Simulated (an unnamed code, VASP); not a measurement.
## One calculation of InGaTe3, two programs

```xyz
5
Lattice="4.2461 0.0000 0.0000 -2.1230 3.6772 0.0000 0.0000 0.0000 9.5564" Properties=species:S:1:pos:R:3 pbc="T T T"
In    0.0000    0.0000    2.3054
Ga    0.0000    0.0000    0.5389
Te    0.0000    2.4515    7.1038
Te    2.1230    1.2257    7.1038
Te    0.0000    0.0000    8.3189
```

Alike in both runs: task relaxation of cell and atoms; functional PBE; k mesh 6 × 6 × 2; occupations gaussian, width 0.1 eV; no spin polarisation.

|  | VASP | unnamed code |
| --- | --- | --- |
| version | VASP 6.6.1 | unnamed code |
| potentials or method | VASP PAW PBE potentials, release 64 (In_d, Ga_d, Te) | scalar-relativistic, plane waves, PAW |
| plane-wave cutoff (eV) | 600 | 420 |
| valence electrons in the cell | 44 | 74 |

VASP gave:

* gap on the k mesh at the Fermi level, each at its own relaxed structure (eV): none
* relaxed volume (Å³/atom): 62.00
* relaxed length of the cell vector where the two differ most in proportion (Å): 11.633

**Question.** What did the unnamed code give for the same quantities?

**Answer.** gap on the k mesh at the Fermi level, each at its own relaxed structure (eV): none; relaxed volume (Å³/atom): 45.40; relaxed length of the cell vector where the two differ most in proportion (Å): 9.170.

A gap of «none» marks a metal or a gap that the smearing closes. One of these differences is far larger than is usual between the two programs; its cause wasn't traced. VASP's potentials hold 44 valence electrons a cell and the unnamed code's 74, so a difference there can come from the potentials and not from the codes.

Spin-orbit coupling is off throughout. Noted on VASP's run: the volume moved by over 15 %.

Cost of the runs:

|  | VASP | unnamed code |
| --- | --- | --- |
| wall time | not given | 79 s |
| run on | 1 core | 1 thread |
| processor | Intel Xeon Platinum 8259CL (Skylake/Cascade Lake) | AMD EPYC 9R45 (Zen 5) |
| launch command | `mpirun -np 1 vasp_std > vasp.out` | `dft run input.yaml --threads 1 --pin off --max-ram 2560MiB --backend cpu --events-out ev --progress --plain --runs-dir out` |

Each time is that of a single run on a host shared with other jobs, which can slow it. The unnamed code's time covers its whole relaxation, of 20 steps. The unnamed code was a development build. These times show the scale of the cost.
